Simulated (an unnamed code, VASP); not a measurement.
# Sr: VASP beside the unnamed code

```
Sr
1.0
     4.09450    0.00000    0.00000
    -2.04725    3.54594    0.00000
     0.00000    0.00000    6.87375
Sr
2
Direct
  0.33333 0.66667 0.25000
  0.66667 0.33333 0.75000
```

Change from the starting cell: strain -0.050 along x and y, -0.025 along z, atoms carried along.

Alike in both runs: task single point; functional r2SCAN; k mesh 12 × 12 × 8; occupations gaussian, width 0.15 eV; no spin polarisation.

|  | VASP | unnamed code |
| --- | --- | --- |
| version | VASP 6.6.1 | unnamed code |
| potentials or method | VASP PAW PBE potentials, release 64 (Sr_sv) | scalar-relativistic, plane waves, PAW |
| plane-wave cutoff (eV) | 520 | 500 |
| valence electrons in the cell | 20 | 20 |

```csv
,VASP,unnamed code,unnamed code less VASP
gap on the k mesh at the Fermi level (eV),none,none,-
pressure (GPa),2.0,1.9,-0.02
"traceless stress, the component that is largest in VASP (GPa)",-0.24,-0.24,0.000
```

VASP's potentials were made for PBE, not for r2SCAN. A gap of «none» marks a metal or a gap that the smearing closes.

Time and hardware:

- unnamed code: 29 s of wall time on 1 thread of an Arm Neoverse V1, started by `dft run input.yaml --threads 1 --pin off --max-ram 2560MiB --backend cpu --events-out ev --progress --plain --runs-dir out`.

Each time is that of a single run on a host shared with other jobs, which can slow it. A time includes anything else that the run computed. The unnamed code was a development build.
